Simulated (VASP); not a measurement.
A run of VASP 6.6.1 is set up as follows.

File POSCAR:

```
Li4Sb4Rh
1.0
    0.0000000000      0.0000000000      5.1731038500
    3.9857928100     -3.9857928100      2.5865519300
    3.9857928100      3.9857928100     -2.5865519300
Li Sb Rh
4 4 1
Direct
    0.2110000000      0.1840000000      0.6060000000
    0.3950000000      0.3940000000      0.1840000000
    0.7890000000      0.8160000000      0.3940000000
    0.6050000000      0.6060000000      0.8160000000
    0.2920000000      0.7740000000      0.3580000000
    0.0660000000      0.6420000000      0.7740000000
    0.7080000000      0.2260000000      0.6420000000
    0.9340000000      0.3580000000      0.2260000000
    0.0000000000      0.0000000000      0.0000000000
```

INCAR.step1

```
SYSTEM = Li4Sb4Rh
PREC = Accurate ; ENCUT = 520
ISMEAR = -1 ; SIGMA = 0.1
LREAL = .False. ; LASPH = .True.
NELM = 60 ; NBANDS = 34
GGA = PE ; ALGO = Normal
EDIFF = 1E-4 ; LWAVE = .True.
LCHARG = .False.
```

Contents of INCAR.step2:

```
SYSTEM = Li4Sb4Rh
PREC = Accurate ; ENCUT = 520
EDIFF = 1E-7 ; ISMEAR = -1
SIGMA = 0.1 ; LREAL = .False.
LASPH = .True. ; NELM = 60
ALGO = Normal ; ISIF = 2
LWAVE = .False. ; LCHARG = .False.
METAGGA = R2SCAN ; LMIXTAU = .True.
NBANDS = 34 ; ISTART = 1
```

File KPOINTS:

```
Automatic mesh
0
Gamma
  7 7 7
  0 0 0
```

Potentials or basis: VASP PAW PBE potentials, release 64 (Li_sv, Sb, Rh_pv).

Command:

```console
$ cat potpaw_PBE.64/Li_sv/POTCAR potpaw_PBE.64/Sb/POTCAR potpaw_PBE.64/Rh_pv/POTCAR > POTCAR
$ cp INCAR.step1 INCAR
$ mpirun -np 1 vasp_std > vasp.out
$ cp INCAR.step2 INCAR
$ mpirun -np 1 vasp_std > vasp.out
```

Task: What does it give for the largest force?

Result: 2.469 eV/Å.

Task: Estimate the band gap on the k mesh.

Result: Zero (an odd number of electrons rules out a gap without spin polarisation).

Forces on the atoms (eV/Å):
```
Li   0.626  1.801  0.000
Li  -1.801  0.626  0.000
Li  -0.626 -1.801  0.000
Li   1.801 -0.626  0.000
Sb   1.441  2.005  0.000
Sb  -2.005  1.441  0.000
Sb  -1.441 -2.005  0.000
Sb   2.005 -1.441  0.000
Rh   0.000  0.000  0.000
```

Caveat: the PAW data sets were made with another functional, which shifts forces and pressure a little; spin-orbit coupling is left out, which moves the levels of the heavy elements; an odd number of electrons without spin polarisation forces a metal; a magnetic or distorted state may lie lower.

The r2SCAN single point behind this (9 atoms in its input) took 17 min (wall time) on one MPI rank of Intel Xeon Platinum 8488C (Sapphire Rapids). The host was shared with other jobs.
